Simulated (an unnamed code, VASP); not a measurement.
**Fe2O3 in VASP and in the unnamed code**

The input INCAR:

```
SYSTEM = Fe2O3
  PREC = Accurate
  ENCUT = 600
  EDIFF = 1E-7
  ISMEAR = -1
  SIGMA = 0.05
  LREAL = .False.
  LASPH = .True.
  NELM = 200
  ALGO = Normal
  ISIF = 3
  LWAVE = .False.
  LCHARG = .False.
  ISPIN = 2
  MAGMOM = 3 3 3 3 0 0 0 0 0 0
  LORBIT = 11
  LMAXMIX = 4
  IBRION = 2
  NSW = 60
  EDIFFG = -0.01
  GGA_COMPAT = .False.
  NELMIN = 4
  KPAR = 4
```

Contents of KPOINTS:

```
Automatic mesh
0
Gamma
  7 7 7
  0 0 0
```

POSCAR

```
Fe2O3
1.0
    2.5190000000      1.4543453281      4.5906666667
   -2.5190000000      1.4543453281      4.5906666667
    0.0000000000     -2.9086906562      4.5906666667
Fe O
4 6
Direct
    0.3553000000      0.3553000000      0.3553000000
    0.1447000000      0.1447000000      0.1447000000
    0.6447000000      0.6447000000      0.6447000000
    0.8553000000      0.8553000000      0.8553000000
    0.5559000000      0.2500000000      0.9441000000
    0.2500000000      0.9441000000      0.5559000000
    0.9441000000      0.5559000000      0.2500000000
    0.4441000000      0.7500000000      0.0559000000
    0.7500000000      0.0559000000      0.4441000000
    0.0559000000      0.4441000000      0.7500000000
```

The input input.yaml:

```yaml
crystal:
  lattice:
    - [2.519, 1.4543453281, 4.5906666667]
    - [-2.519, 1.4543453281, 4.5906666667]
    - [0.0, -2.9086906562, 4.5906666667]
  atoms:
    - { symbol: Fe, position: [0.3553, 0.3553, 0.3553], spin: 3.0 }
    - { symbol: Fe, position: [0.1447, 0.1447, 0.1447], spin: 3.0 }
    - { symbol: Fe, position: [0.6447, 0.6447, 0.6447], spin: 3.0 }
    - { symbol: Fe, position: [0.8553, 0.8553, 0.8553], spin: 3.0 }
    - { symbol: O, position: [0.5559, 0.25, 0.9441] }
    - { symbol: O, position: [0.25, 0.9441, 0.5559] }
    - { symbol: O, position: [0.9441, 0.5559, 0.25] }
    - { symbol: O, position: [0.4441, 0.75, 0.0559] }
    - { symbol: O, position: [0.75, 0.0559, 0.4441] }
    - { symbol: O, position: [0.0559, 0.4441, 0.75] }
hamiltonian:
  xc: lda
  pseudopotentials: { kind: paw }
magnetization:
  spin_polarized: true
kpoints:
  mp_grid: { grid: [7, 7, 7] }
scf:
  occupations: { method: fermi_dirac, width: 0.05 }
output:
  forces: true
  stress: true
relax:
  f_tol: 0.01
  max_steps: 40
  cell: { stress_tol: 0.05 }
```

Alike in both runs: task relaxation of cell and atoms; functional LDA; k mesh 7 × 7 × 7; occupations fermi-dirac, width 0.05 eV; collinear spin.

|  | VASP | unnamed code |
| --- | --- | --- |
| version | VASP 6.6.1 | unnamed code |
| potentials or method | VASP PAW LDA potentials, release 64 (Fe, O) | unnamed-code PAW |
| plane-wave cutoff (eV) | 600 | 420 |
| valence electrons in the cell | 68 | 100 |

The unnamed code gave:

| Item | Value |
| --- | --- |
| net moment per atom (μB) | 0.40 |
| size of the moment on the site where the two differ most (μB) | 0.84 |
| relaxed volume (Å³/atom) | 8.15 |
| relaxed length of the cell vector where the two differ most in proportion (Å) | 5.122 |

**Question.** What did VASP give for the same quantities?

**Answer.** net moment per atom (μB): 0.40; size of the moment on the site where the two differ most (μB): 0.93; relaxed volume (Å³/atom): 8.21; relaxed length of the cell vector where the two differ most in proportion (Å): 5.132.

LDA's correlation is that of Perdew and Zunger in VASP and of Perdew and Wang (1992) in the unnamed code. Site moments also hang on the region over which each program counts them. VASP's potentials hold 68 valence electrons a cell and the unnamed code's 100, so a difference there can come from the potentials and not from the codes.

Noted on VASP's run: the volume moved by over 15 %. Noted on the unnamed code's run: Pulay correction over one GPa; the volume moved by over 15 %; the plane-wave basis is chosen anew once the cell has moved, so the energies of steps on either side of that aren't comparable.

Time and hardware:

|  | VASP | unnamed code |
| --- | --- | --- |
| wall time | not given | 145 s |
| run on | 4 cores (one MPI rank each) | 4 threads |
| processor | AMD EPYC 7R43 (Zen 3) | Intel Xeon at 2.7 GHz |
| launch command | `mpirun -np 4 vasp_std > vasp.out` | `dft run input.yaml --threads 4 --pin off --max-ram 11264MiB --backend cpu --events-out ev --progress --plain --runs-dir out` |

Each time is that of a single run on a host shared with other jobs, which can slow it. The unnamed code's time covers its whole relaxation, of 10 steps. The unnamed code was a development build.
